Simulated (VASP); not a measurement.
# Cs (P4/mmm) in VASP: notebook

The runs below take Cs through single point, with PBE.

All numbers are computed with VASP 6.6.1; they aren't measurements. Logs are shortened: lines on timing, memory, paths and dates and some standing lists are left out, and cuts for length are marked.

**1. The cell of the first run**

Symmetry: P4/mmm, No. 123, tetragonal system. The conventional cell has a = 5.041 Å, b = 5.041 Å, c = 5.053 Å, α = 90.00°, β = 90.00°, γ = 90.00°.

The cell was generated, and may not be a known phase.

**2. Single point, PBE**

INCAR

```
SYSTEM = Cs
ALGO = Fast ; EDIFF = 1E-6
ENCUT = 520 ; GGA = PE
ISIF = 2 ; ISMEAR = 0
LASPH = .TRUE. ; LCHARG = .TRUE.
LELF = .TRUE. ; LREAL = .FALSE.
LVHAR = .TRUE. ; LWAVE = .FALSE.
NBANDS = 10 ; NELM = 80
PREC = Accurate ; SIGMA = 0.1
```

KPOINTS

```
k-points
0
G
  12 12 10
  0 0 0
```

POSCAR

```
Cs
1.0
    5.0411007623      0.0000000000      0.0000000000
    0.0000000000      5.0411007623      0.0000000000
    0.0000000000      0.0000000000      5.0532075129
Cs
1
Direct
    0.5000000000      0.5000000000      0.0000000000
```

Potentials or basis: VASP PAW PBE potentials, release 64 (Cs_sv).

Launch:

```
> cat potpaw_PBE.64/Cs_sv/POTCAR > POTCAR
> mpirun -np 1 vasp_std > vasp.out
```

OUTCAR:

```text
SYSTEM = Cs
   EDIFF = 1E-6
   ENCUT = 520
   GGA = PE
   ISIF = 2
   ISMEAR = 0
   LASPH = .TRUE.
   LREAL = .FALSE.
   NELM = 80
   PREC = Accurate

 ion  position               nearest neighbor table
   1  0.500  0.500  0.000-

  LATTYP: Found a simple tetragonal cell.
 ALAT       =     5.0411007623
 C/A-ratio  =     1.0024016085

  Lattice vectors:

 A1 = (   5.0411007623,   0.0000000000,   0.0000000000)
 A2 = (   0.0000000000,   5.0411007623,   0.0000000000)
 A3 = (   0.0000000000,   0.0000000000,   5.0532075129)

Analysis of symmetry for initial positions (statically):
=====================================================================
 Subroutine PRICEL returns:
 Original cell was already a primitive cell.

 Routine SETGRP: Setting up the symmetry group for a
 simple tetragonal supercell.

 Subroutine GETGRP returns: Found 16 space group operations
 (whereof 16 operations were pure point group operations)
 out of a pool of 16 trial point group operations.

The static configuration has the point symmetry D_4h.

Analysis of symmetry for dynamics (positions and initial velocities):
=====================================================================
 Subroutine PRICEL returns:
 Original cell was already a primitive cell.

 Routine SETGRP: Setting up the symmetry group for a
 simple tetragonal supercell.

 Subroutine GETGRP returns: Found 16 space group operations
 (whereof 16 operations were pure point group operations)
 out of a pool of 16 trial point group operations.

The dynamic configuration has the point symmetry D_4h.

 Subroutine INISYM returns: Found 16 space group operations
 (whereof 16 operations are pure point group operations),
 and found     1 'primitive' translations

----------------------------------------------------------------------------------------

                                     Primitive cell

  volume of cell :     128.4156

  direct lattice vectors                    reciprocal lattice vectors
     5.041100762  0.000000000  0.000000000     0.198369374  0.000000000  0.000000000
     0.000000000  5.041100762  0.000000000     0.000000000  0.198369374  0.000000000
     0.000000000  0.000000000  5.053207513     0.000000000  0.000000000  0.197894109

  length of vectors
     5.041100762  5.041100762  5.053207513     0.198369374  0.198369374  0.197894109

  position of ions in fractional coordinates (direct lattice)
     0.500000000  0.500000000  0.000000000

  ion indices of the primitive-cell ions
   primitive index   ion index
                 1           1

----------------------------------------------------------------------------------------

 KPOINTS: k-points

Automatic generation of k-mesh.
 Grid dimensions read from file:
 generate k-points for:   12   12   10

 Generating k-lattice:

  Cartesian coordinates                     Fractional coordinates (reciprocal lattice)
     0.016530781  0.000000000  0.000000000     0.083333333  0.000000000  0.000000000
     0.000000000  0.016530781  0.000000000     0.000000000  0.083333333  0.000000000
     0.000000000  0.000000000  0.019789411     0.000000000  0.000000000  0.100000000

  Length of vectors
     0.016530781  0.016530781  0.019789411

  Shift w.r.t. Gamma in fractional coordinates (k-lattice)
     0.000000000  0.000000000  0.000000000

 Subroutine IBZKPT returns following result:
 ===========================================

 Found    168 irreducible k-points:

 Following reciprocal coordinates:
            Coordinates               Weight
  0.000000  0.000000  0.000000      1.000000
  0.083333  0.000000  0.000000      4.000000
  0.166667  0.000000  0.000000      4.000000
  0.250000  0.000000  0.000000      4.000000
  0.333333  0.000000  0.000000      4.000000
  0.416667  0.000000  0.000000      4.000000
[... 16 lines left out ...]
  0.333333  0.333333  0.000000      4.000000
  0.416667  0.333333  0.000000      8.000000
 [... further k-points ...]
   k-points           NKPTS =    168   k-points in BZ     NKDIM =    168   number of bands    NBANDS=     10
   number of dos      NEDOS =    301   number of ions     NIONS =      1
   total plane-waves  NPLWV =  64000
   dimension x,y,z NGX =    40 NGY =   40 NGZ =   40
   dimension x,y,z NGXF=    80 NGYF=   80 NGZF=   80
   ions per type =               1
   NGX,Y,Z   is equivalent  to a cutoff of  13.19, 13.19, 13.16 a.u.
   NGXF,Y,Z  is equivalent  to a cutoff of  26.38, 26.38, 26.32 a.u.
 SYSTEM =  Cs
   PREC   = accura    normal or accurate (medium, high low for compatibility)
   ISTART =      0    job   : 0-new  1-cont  2-samecut
   ICHARG =      2    charge: 1-file 2-atom 10-const
   ISPIN  =      1    spin polarized calculation?
   LNONCOLLINEAR =      F non collinear calculations
   LSORBIT =      F    spin-orbit coupling
   LASPH  =      T    aspherical Exc in radial PAW
   ENCUT  =  520.0 eV  38.22 Ry    6.18 a.u.   9.37  9.37  9.40*2*pi/ulx,y,z
   NELM   =     80;   NELMIN=  2; NELMDL= -5     # of ELM steps
   EDIFF  = 0.1E-05   stopping-criterion for ELM
   LREAL  =      F    real-space projection
   EDIFFG = 0.1E-04   stopping-criterion for IOM
   NSW    =      0    number of steps for IOM
   IBRION =     -1    ionic relax: 0-MD 1-quasi-New 2-CG
   NFREE  =      0    steps in history (QN), initial steepest desc. (CG)
   ISIF   =      2    stress and relaxation
   ISYM   =      2    0-nonsym 1-usesym 2-fastsym
   POTIM  = 0.5000    time-step for ionic-motion
   TEBEG  =    0.0;   TEEND  =   0.0 temperature during run
   PSTRESS=    0.0 pullay stress
   NELECT =       9.0000    total number of electrons
   NUPDOWN=      -1.0000    fix difference up-down
   EMIN   =  10.00;   EMAX   =-10.00  energy-range for DOS
   EFERMI =   0.00;   METHOD = LEGACY
   ISMEAR =     0;   SIGMA  =   0.10  broadening in eV -4-tet -1-fermi 0-gaus
   EFERMI_NEDOS =   21; number of points for ismear=-14 and -15
   IALGO  =     68    algorithm
   IMIX   =      4    mixing-type and parameters
     AMIX     =   0.40;   BMIX     =  1.00
     AMIX_MAG =   1.60;   BMIX_MAG =  1.00
  volume/ion in A,a.u.               =     128.42       866.59
  Fermi-wavevector in a.u.,A,eV,Ry     =   0.674968  1.275504  6.198563  0.455581
  Thomas-Fermi vector in A             =   1.751844
   LORBIT       =      0    0 simple, 1 ext, 2 COOP (PROOUT), +10 PAW based schemes
   GGA     = PE    functional components
   LHFCALC =     F    Hartree Fock is set to
   AEXX    =    0.0000 exact exchange contribution
   IVDW    =     0    specifies the selected vdW correction
   LEPSILON=     F    determine dielectric tensor
   LRPA    =     F    only Hartree local field effects (RPA)
 non-spin polarized calculation
 RMM-DIIS sequential band-by-band and
 Gauss-broadening in eV      SIGMA  =   0.10
  energy-cutoff  :      520.00
  volume of cell :      128.42
 maximum number of plane-waves:      3485
 NGX is ok and might be reduce to    40

 number of electron       9.0000000 magnetization

 Free energy of the ion-electron system (eV)
  ---------------------------------------------------
  ext. energy  EPLUGINS =         0.00000000
  ---------------------------------------------------
  free energy    TOTEN  =        -0.76148505 eV

  energy without entropy =       -0.75624920  energy(sigma->0) =       -0.75886713

 E-fermi :   0.2245     XC(G=0):  -5.1255

 val. band max:        0.2114566797   @ k =   0.4167   0.2500   0.0000
 cond. band min:       0.2600431254   @ k =   0.4167   0.1667   0.2000
 fundamental gap:      0.0485864457
 Fermi energy:         0.2244960616

 k-point     1 :       0.0000    0.0000    0.0000
  band No.  band energies     occupation
      1     -23.8387      2.00000
      2     -10.5745      2.00000
      3     -10.5733      2.00000
      4     -10.5733      2.00000
      5      -1.3514      2.00000
      6       1.5724      0.00000
      7       1.5747      0.00000
      8       4.4054      0.00000
      9       4.4060      0.00000
     10       4.4437      0.00000

 k-point     2 :       0.0833    0.0000    0.0000
  band No.  band energies     occupation
      1     -23.8383      2.00000
      2     -10.5839      2.00000
      3     -10.5736      2.00000
      4     -10.5725      2.00000
      5      -1.2963      2.00000
      6       1.5901      0.00000
      7       1.5956      0.00000
      8       4.1736      0.00000
      9       4.1855      0.00000
     10       4.4200      0.00000

 k-point     3 :       0.1667    0.0000    0.0000
  band No.  band energies     occupation
      1     -23.8372      2.00000
      2     -10.6125      2.00000
      3     -10.5712      2.00000
      4     -10.5700      2.00000
      5      -1.1361      2.00000
      6       1.6012      0.00000
      7       1.6599      0.00000
      8       3.8100      0.00000
      9       3.8237      0.00000
     10       4.3644      0.00000

 k-point     4 :       0.2500    0.0000    0.0000
  band No.  band energies     occupation
      1     -23.8357      2.00000
      2     -10.6510      2.00000
      3     -10.5679      2.00000
      4     -10.5667      2.00000
      5      -0.8847      2.00000
      6       1.5055      0.00000
      7       1.7556      0.00000
      8       3.4866      0.00000
      9       3.5008      0.00000
     10       4.1792      0.00000
[... 222 lines left out ...]
 k-point    22 :       0.5000    0.2500    0.0000
  band No.  band energies     occupation
      1     -23.8297      2.00000
      2     -10.7164      2.00000
      3     -10.6345      2.00000
      4     -10.5548      2.00000
      5       0.5529      0.00000
      6       0.6265      0.00000
      7       2.2411      0.00000
      8       2.4697      0.00000
      9       3.1919      0.00000
     10       3.8262      0.00000

 k-point    23 :       0.3333    0.3333    0.0000
  band No.  band energies     occupation
      1     -23.8297      2.00000
      2     -10.6768      2.00000
      3     -10.6739      2.00000
      4     -10.5549      2.00000
      5       0.1358      1.79054
      6       1.2604      0.00000
      7       2.0243      0.00000
      8       2.5498      0.00000
      9       3.4017      0.00000
     10       3.5812      0.00000

 k-point    24 :       0.4167    0.3333    0.0000
  band No.  band energies     occupation
      1     -23.8287      2.00000
      2     -10.7019      2.00000
      3     -10.6720      2.00000
      4     -10.5525      2.00000
      5       0.4210      0.00546
      6       1.0603      0.00000
      7       2.1345      0.00000
      8       2.4586      0.00000
      9       3.3236      0.00000
     10       3.5684      0.00000

 [... further k-points ...]

------------------------ aborting loop because EDIFF is reached ----------------------------------------

  FORCE on cell =-STRESS in cart. coord.  units (eV):
  Direction    XX          YY          ZZ          XY          YZ          ZX
  --------------------------------------------------------------------------------------
  -------------------------------------------------------------------------------------
  Total       -0.0021353     -0.0021353     -0.0126999      0.0000000      0.0000000     -0.0000000
  in kB       -0.0266409     -0.0266409     -0.1584500      0.0000000      0.0000000     -0.0000000
  external PRESSURE =      -0.0705773 kB  Pullay stress =       0.0000000 kB

 VOLUME and BASIS-vectors are now :
 -----------------------------------------------------------------------------
  energy-cutoff  :      520.00
  volume of cell :      128.42
      direct lattice vectors                 reciprocal lattice vectors
     5.041100762  0.000000000  0.000000000     0.198369374  0.000000000  0.000000000
     0.000000000  5.041100762  0.000000000     0.000000000  0.198369374  0.000000000
     0.000000000  0.000000000  5.053207513     0.000000000  0.000000000  0.197894109

 POSITION                                       TOTAL-FORCE (eV/Angst)
 -----------------------------------------------------------------------------------
      2.52055      2.52055      0.00000         0.000000      0.000000      0.000000
 -----------------------------------------------------------------------------------
    total drift:                                0.000000     -0.000000     -0.000000

  FREE ENERGIE OF THE ION-ELECTRON SYSTEM (eV)
  ---------------------------------------------------
  free  energy   TOTEN  =        -0.7614850507 eV

  energy  without entropy=       -0.7562492026  energy(sigma->0) =       -0.75886713
```

Run time: 2.2 min. Hardware: 1 thread of Intel Xeon 8259CL, shared host; peak memory 0.38 GiB.

What came out:

| Quantity | Value |
| --- | --- |
| Free energy | -0.7615 eV |
| Pressure | 0.0 GPa |
| Band gap on the k mesh | zero (an odd number of electrons rules out a gap without spin polarisation) |

Levels at points of the mesh, in eV from the Fermi level:
| k point | band 1 | band 2 | band 3 | band 4 | band 5 | band 6 | band 7 | band 8 |
| --- | --- | --- | --- | --- | --- | --- | --- | --- |
| (0.00, 0.00, 0.00) | -24.06 | -10.80 | -10.80 | -10.80 | -1.58 | 1.35 | 1.35 | 4.18 |
| (0.50, 0.00, 0.00) | -24.06 | -10.95 | -10.79 | -10.78 | -0.20 | 0.40 | 1.76 | 2.81 |
| (0.50, 0.50, 0.00) | -24.05 | -10.93 | -10.93 | -10.77 | 0.37 | 1.15 | 1.94 | 1.94 |
| (0.00, 0.00, 0.50) | -24.06 | -10.95 | -10.78 | -10.78 | -0.21 | 0.40 | 1.75 | 2.83 |
| (0.50, 0.00, 0.50) | -24.05 | -10.93 | -10.93 | -10.77 | 0.37 | 1.14 | 1.93 | 1.93 |
| (0.50, 0.50, 0.50) | -24.05 | -10.91 | -10.91 | -10.91 | 1.08 | 1.09 | 1.09 | 2.94 |

Caveat: spin-orbit coupling is left out, which moves the levels of the heavy elements.

**3. Single point, PBE**

INCAR

```
PREC = Accurate ; ENCUT = 520
EDIFF = 1E-6 ; ISMEAR = 0
SIGMA = 0.1 ; LREAL = False
LASPH = True ; NELM = 60
ALGO = Fast ; ISIF = 2
LWAVE = False ; LCHARG = False
GGA = PE ; NBANDS = 10
```

KPOINTS

```
regular mesh
0
Gamma
  12 12 12
```

POSCAR is that of step 2.

Potentials or basis: VASP PAW PBE potentials, release 64 (Cs_sv).

Launch:

```
> cat potpaw_PBE.64/Cs_sv/POTCAR > POTCAR
> mpirun -np 1 vasp_std > vasp.out
```

Run time: 2.5 min. Hardware: 1 thread of Intel Xeon 8259CL, shared host; peak memory 0.4 GiB.

It converged, with:

- Free energy: -0.7611 eV
- Pressure: 0.0 GPa
- Band gap on the k mesh: zero (an odd number of electrons rules out a gap without spin polarisation)

Levels at points of the mesh, in eV from the Fermi level:
| k point | band 1 | band 2 | band 3 | band 4 | band 5 | band 6 | band 7 | band 8 | band 9 |
| --- | --- | --- | --- | --- | --- | --- | --- | --- | --- |
| (0.00, 0.00, 0.00) | -24.07 | -10.80 | -10.80 | -10.80 | -1.58 | 1.34 | 1.35 | 4.18 | 4.18 |
| (0.50, 0.00, 0.00) | -24.06 | -10.95 | -10.79 | -10.79 | -0.21 | 0.40 | 1.76 | 2.81 | 2.82 |
| (0.50, 0.50, 0.00) | -24.06 | -10.94 | -10.94 | -10.78 | 0.37 | 1.14 | 1.94 | 1.94 | 3.15 |
| (0.00, 0.00, 0.50) | -24.06 | -10.95 | -10.79 | -10.79 | -0.22 | 0.39 | 1.75 | 2.83 | 2.83 |
| (0.50, 0.00, 0.50) | -24.06 | -10.94 | -10.93 | -10.78 | 0.37 | 1.13 | 1.93 | 1.93 | 3.16 |
| (0.50, 0.50, 0.50) | -24.05 | -10.92 | -10.92 | -10.92 | 1.08 | 1.09 | 1.09 | 2.94 | 3.72 |

Caveat: spin-orbit coupling is left out, which moves the levels of the heavy elements.

The gap in the log of VASP goes by the Fermi energy; the results here count the filled bands.